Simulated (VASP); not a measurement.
Runs of VASP 6.6.1 on Pt. The structure is that of space group Im-3m (No. 229), or close to it. The cells are those of the table. 

```csv
cell,gap on the mesh (eV),pressure (GPa)
"a = 2.745 Å, angles 110.7, 110.7, 107.0°, 1 atom",none,(a)
"a = 2.717 Å, angles 109.9, 109.9, 108.7°, 1 atom",none,-4.2
"a = 2.813 Å, angles 109.1, 109.1, 110.3°, 1 atom",none,-24.0
"a = 2.731 Å, angles 110.3, 110.3, 107.8°, 1 atom",none,-7.9
```

Alike in all rows: task single point; level PBEsol; potentials or basis VASP PAW PBE potentials, release 64 (Pt); no spin polarisation; k mesh 22 × 22 × 22; cutoff (eV) 500; smearing gaussian 0.15 eV.

Problem. Estimate the missing entries.

Solution. (a) -11.3.

Caveats: the cell stands under tension; the PAW data sets were made with another functional, which shifts forces and pressure a little; spin-orbit coupling is left out, which moves the levels of the heavy elements.

A k mesh can miss the band edges, and the runs leave out spin-orbit coupling on Pt.

A gap of «none» marks levels without a gap at the run's occupations.

Cost: 4 timed runs behind this (PBEsol single point) took 35 to 94 s of wall time each, on one MPI rank of Intel Xeon (Emerald Rapids) or Intel Xeon 8481C. Launch command: `mpirun -np 1 vasp_std > vasp.out`. The hosts were shared with other jobs, which can slow a run.
